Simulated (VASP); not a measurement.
# Al4B3P (Cm) in VASP: a series of runs, part 2 of 2

VASP 6.6.1. The steps go on from the part before.

### 3 Single point, PBE

Input file INCAR:

```
SYSTEM = Al4B3P
  PREC = Accurate
  ENCUT = 500
  EDIFF = 1E-6
  ISMEAR = 0
  SIGMA = 0.1
  LREAL = .False.
  LASPH = .True.
  NELM = 120
  ALGO = Normal
  ISIF = 2
  LWAVE = .False.
  LCHARG = .False.
  GGA = PE
  NBANDS = 23
  GGA_COMPAT = .False.
```

Input file KPOINTS:

```
Automatic mesh
0
Gamma
  6 6 2
  0 0 0
```

Input file POSCAR:

```
Al4B3P
1.0
    3.1756283081     -1.7160407386      0.0000000000
    3.1756283081      1.7160407386      0.0000000000
   -0.9294664335      0.0000000000      9.4199627692
Al B P
4 3 1
Direct
    0.5374574236      0.5374574236      0.6637410975
    0.6586367962      0.6586367962      0.1200409378
    0.4657923042      0.4657923042      0.3482689361
    0.2701860994      0.2701860994      0.8720726871
    0.9639064205      0.9639064205      0.9990476612
    0.9860261888      0.9860261888      0.1816294633
    0.9382075016      0.9382075016      0.8125784702
    0.1845900851      0.1845900851      0.5026207468
```

Potentials or basis: VASP PAW PBE potentials, release 64 (Al, B, P).

Started as:

```
cat potpaw_PBE.64/Al/POTCAR potpaw_PBE.64/B/POTCAR potpaw_PBE.64/P/POTCAR > POTCAR
mpirun -np 1 vasp_std > vasp.out
```

OUTCAR:

```text
SYSTEM = Al4B3P
   PREC = Accurate
   ENCUT = 500
   EDIFF = 1E-6
   ISMEAR = 0
   LREAL = .False.
   LASPH = .True.
   NELM = 120
   ISIF = 2
   GGA = PE

 ion  position               nearest neighbor table
   1  0.537  0.537  0.664-   7 2.35   7 2.35   8 2.53   8 2.53   8 2.58   4 2.73   4 2.91   4 2.91
                             3 2.98
   2  0.659  0.659  0.120-   6 2.10   6 2.15   6 2.15   5 2.35   5 2.35   5 2.35   3 2.59   4 3.05
                             4 3.05   4 3.23   3 3.25   3 3.25
   3  0.466  0.466  0.348-   6 2.34   6 2.34   8 2.42   8 2.57   8 2.57   2 2.59   1 2.98   2 3.25
                             2 3.25
   4  0.270  0.270  0.872-   7 2.13   7 2.13   7 2.13   5 2.37   5 2.37   5 2.38   1 2.73   1 2.91
                             1 2.91   2 3.05   2 3.05   2 3.23
   5  0.964  0.964  0.999-   6 1.72   7 1.76   2 2.35   2 2.35   2 2.35   4 2.37   4 2.37   4 2.38

   6  0.986  0.986  0.182-   5 1.72   2 2.10   2 2.15   2 2.15   3 2.34   3 2.34
   7  0.938  0.938  0.813-   5 1.76   4 2.13   4 2.13   4 2.13   1 2.35   1 2.35
   8  0.185  0.185  0.503-   3 2.42   1 2.53   1 2.53   3 2.57   3 2.57   1 2.58

  LATTYP: Found a base centered monoclinic cell.
 ALAT       =     6.3512566162
 B/A-ratio  =     0.5403783353
 C/A-ratio  =     1.4903675659
 COS(beta)  =    -0.0981930295

  Lattice vectors:

 A1 = (   3.1756283081,  -1.7160407386,   0.0000000000)
 A2 = (   3.1756283081,   1.7160407386,   0.0000000000)
 A3 = (  -0.9294664335,   0.0000000000,   9.4199627692)

Analysis of symmetry for initial positions (statically):
=====================================================================
 Subroutine PRICEL returns:
 Original cell was already a primitive cell.

 Routine SETGRP: Setting up the symmetry group for a
 base centered monoclinic supercell.

 Subroutine GETGRP returns: Found  2 space group operations
 (whereof  2 operations were pure point group operations)
 out of a pool of  4 trial point group operations.

The static configuration has the point symmetry C_1h.

Analysis of symmetry for dynamics (positions and initial velocities):
=====================================================================
 Subroutine PRICEL returns:
 Original cell was already a primitive cell.

 Routine SETGRP: Setting up the symmetry group for a
 base centered monoclinic supercell.

 Subroutine GETGRP returns: Found  2 space group operations
 (whereof  2 operations were pure point group operations)
 out of a pool of  4 trial point group operations.

The dynamic configuration has the point symmetry C_1h.

 Subroutine INISYM returns: Found  2 space group operations
 (whereof  2 operations are pure point group operations),
 and found     1 'primitive' translations

----------------------------------------------------------------------------------------

                                     Primitive cell

  volume of cell :     102.6683

  direct lattice vectors                    reciprocal lattice vectors
     3.175628308 -1.716040739  0.000000000     0.157449157 -0.291368374  0.015535487
     3.175628308  1.716040739  0.000000000     0.157449157  0.291368374  0.015535487
    -0.929466434  0.000000000  9.419962769     0.000000000  0.000000000  0.106157532

  length of vectors
     3.609627539  3.609627539  9.465706863     0.331552587  0.331552587  0.106157532

  position of ions in fractional coordinates (direct lattice)
     0.537457424  0.537457424  0.663741098
     0.658636796  0.658636796  0.120040938
     0.465792304  0.465792304  0.348268936
[... 49 lines left out ...]
  0.166667  0.166667 -0.000000      2.000000
  0.333333  0.166667  0.000000      4.000000
[... 16 lines left out ...]
  0.333333  0.333333  0.500000      2.000000
  0.500000  0.333333  0.500000      4.000000
 [... further k-points ...]
   k-points           NKPTS =     26   k-points in BZ     NKDIM =     26   number of bands    NBANDS=     23
   number of dos      NEDOS =    301   number of ions     NIONS =      8
   total plane-waves  NPLWV =  54880
   dimension x,y,z NGX =    28 NGY =   28 NGZ =   70
   dimension x,y,z NGXF=    56 NGYF=   56 NGZF=  140
   ions per type =               4   3   1
   NGX,Y,Z   is equivalent  to a cutoff of  12.90, 12.90, 12.29 a.u.
   NGXF,Y,Z  is equivalent  to a cutoff of  25.79, 25.79, 24.59 a.u.
 SYSTEM =  Al4B3P
   PREC   = accura    normal or accurate (medium, high low for compatibility)
   ISTART =      0    job   : 0-new  1-cont  2-samecut
   ICHARG =      2    charge: 1-file 2-atom 10-const
   ISPIN  =      1    spin polarized calculation?
   LNONCOLLINEAR =      F non collinear calculations
   LSORBIT =      F    spin-orbit coupling
   LASPH  =      T    aspherical Exc in radial PAW
   ENCUT  =  500.0 eV  36.75 Ry    6.06 a.u.   6.58  6.58 17.26*2*pi/ulx,y,z
   NELM   =    120;   NELMIN=  2; NELMDL= -5     # of ELM steps
   EDIFF  = 0.1E-05   stopping-criterion for ELM
   LREAL  =      F    real-space projection
   EDIFFG = 0.1E-04   stopping-criterion for IOM
   NSW    =      0    number of steps for IOM
   IBRION =     -1    ionic relax: 0-MD 1-quasi-New 2-CG
   NFREE  =      0    steps in history (QN), initial steepest desc. (CG)
   ISIF   =      2    stress and relaxation
   ISYM   =      2    0-nonsym 1-usesym 2-fastsym
   POTIM  = 0.5000    time-step for ionic-motion
   TEBEG  =    0.0;   TEEND  =   0.0 temperature during run
   PSTRESS=    0.0 pullay stress
   NELECT =      26.0000    total number of electrons
   NUPDOWN=      -1.0000    fix difference up-down
   EMIN   =  10.00;   EMAX   =-10.00  energy-range for DOS
   EFERMI =   0.00;   METHOD = LEGACY
   ISMEAR =     0;   SIGMA  =   0.10  broadening in eV -4-tet -1-fermi 0-gaus
   EFERMI_NEDOS =   21; number of points for ismear=-14 and -15
   IALGO  =     38    algorithm
   IMIX   =      4    mixing-type and parameters
     AMIX     =   0.40;   BMIX     =  1.00
     AMIX_MAG =   1.60;   BMIX_MAG =  1.00
  volume/ion in A,a.u.               =      12.83        86.60
  Fermi-wavevector in a.u.,A,eV,Ry     =   1.035747  1.957279 14.595955  1.072772
  Thomas-Fermi vector in A             =   2.170105
   LORBIT       =      0    0 simple, 1 ext, 2 COOP (PROOUT), +10 PAW based schemes
   GGA     = PE    functional components
   LHFCALC =     F    Hartree Fock is set to
   AEXX    =    0.0000 exact exchange contribution
   IVDW    =     0    specifies the selected vdW correction
   LEPSILON=     F    determine dielectric tensor
   LRPA    =     F    only Hartree local field effects (RPA)
 non-spin polarized calculation
 Gauss-broadening in eV      SIGMA  =   0.10
  energy-cutoff  :      500.00
  volume of cell :      102.67
 maximum number of plane-waves:      2624
 NGX is ok and might be reduce to    28

 number of electron      26.0000000 magnetization

 Free energy of the ion-electron system (eV)
  ---------------------------------------------------
  ext. energy  EPLUGINS =         0.00000000
  ---------------------------------------------------
  free energy    TOTEN  =       -39.95254273 eV

  energy without entropy =      -39.94155416  energy(sigma->0) =      -39.94704845

 E-fermi :   7.6923     XC(G=0): -10.5851

 val. band max:        7.6636802420   @ k =  -0.3333   0.3333   0.5000
 cond. band min:       7.7150825970   @ k =   0.1667   0.1667   0.5000
 fundamental gap:      0.0514023550
 Fermi energy:         7.6922752820

 k-point     1 :       0.0000    0.0000    0.0000
  band No.  band energies     occupation
      1      -5.6235      2.00000
      2      -4.7051      2.00000
      3      -3.4878      2.00000
      4       0.6390      2.00000
      5       0.7914      2.00000
      6       5.0880      2.00000
[... 613 lines left out ...]
     22      14.1639      0.00000
     23      14.5089      0.00000

 [... further k-points ...]
[... 5 lines left out ...]
  --------------------------------------------------------------------------------------
  -------------------------------------------------------------------------------------
  Total        0.0608399     -0.0445312      0.0071670      0.0000000      0.0000000     -0.0045741
  in kB        0.9494293     -0.6949255      0.1118444      0.0000000      0.0000000     -0.0713801
  external PRESSURE =       0.1221160 kB  Pullay stress =       0.0000000 kB

 VOLUME and BASIS-vectors are now :
 -----------------------------------------------------------------------------
  energy-cutoff  :      500.00
  volume of cell :      102.67
      direct lattice vectors                 reciprocal lattice vectors
     3.175628308 -1.716040739  0.000000000     0.157449157 -0.291368374  0.015535487
     3.175628308  1.716040739  0.000000000     0.157449157  0.291368374  0.015535487
    -0.929466434  0.000000000  9.419962769     0.000000000  0.000000000  0.106157532

 POSITION                                       TOTAL-FORCE (eV/Angst)
 -----------------------------------------------------------------------------------
      2.79660      0.00000      6.25242        -0.014664      0.000000      0.025203
      4.07160      0.00000      1.13078        -0.003414      0.000000     -0.014827
      2.63466      0.00000      3.28068        -0.008253      0.000000     -0.006522
      0.90546      0.00000      8.21489        -0.008162      0.000000     -0.005164
      5.19344      0.00000      9.41099         0.003345      0.000000     -0.006648
      6.09369      0.00000      1.71094         0.004964      0.000000      0.013112
      5.20353      0.00000      7.65446         0.017297      0.000000      0.008688
      0.70521      0.00000      4.73467         0.008886      0.000000     -0.013842
 -----------------------------------------------------------------------------------
    total drift:                                0.000200     -0.000000      0.000149

  FREE ENERGIE OF THE ION-ELECTRON SYSTEM (eV)
  ---------------------------------------------------
  free  energy   TOTEN  =       -39.9525427332 eV

  energy  without entropy=      -39.9415541600  energy(sigma->0) =      -39.94704845
```

Run time: 43 s. Hardware: 1 thread of Intel Xeon 8481C, shared host; peak memory 0.24 GiB.

Results:

| Property | Result |
| --- | --- |
| Free energy | -39.9525 eV |
| Pressure | 0.0 GPa |
| Largest force | 0.029 eV/Å |
| Band gap on the k mesh | zero (bands 13 and 14 overlap by 2.73 eV) |

Forces on the atoms (eV/Å):
```
Al  -0.015  0.000  0.025
Al  -0.003  0.000 -0.015
Al  -0.008  0.000 -0.007
Al  -0.008  0.000 -0.005
B    0.003  0.000 -0.007
B    0.005  0.000  0.013
B    0.017  0.000  0.009
P    0.009  0.000 -0.014
```

Stress tensor (GPa, compression positive):
```
 0.09  0.00 -0.01
 0.00 -0.07  0.00
-0.01  0.00  0.01
```

Levels at points of the mesh, in eV from the Fermi level:
```
           k point  band 11  band 12  band 13  band 14  band 15  band 16
(0.00, 0.00, 0.00)    -0.27     0.19     0.88     2.24     3.12     3.16
(0.50, 0.00, 0.00)    -2.56    -1.74    -1.67    -0.18     0.70     0.90
(0.50, 0.50, 0.00)    -2.58    -1.45    -1.36     0.92     1.59     2.27
(0.00, 0.00, 0.50)    -0.26     0.16     1.28     2.45     3.01     3.19
(0.50, 0.00, 0.50)    -2.41    -1.95    -1.15    -0.16     1.06     1.42
(0.50, 0.50, 0.50)    -1.97    -1.00    -0.65     0.28     1.19     1.68
```

The gap in the log of VASP goes by the Fermi energy; the results here count the filled bands.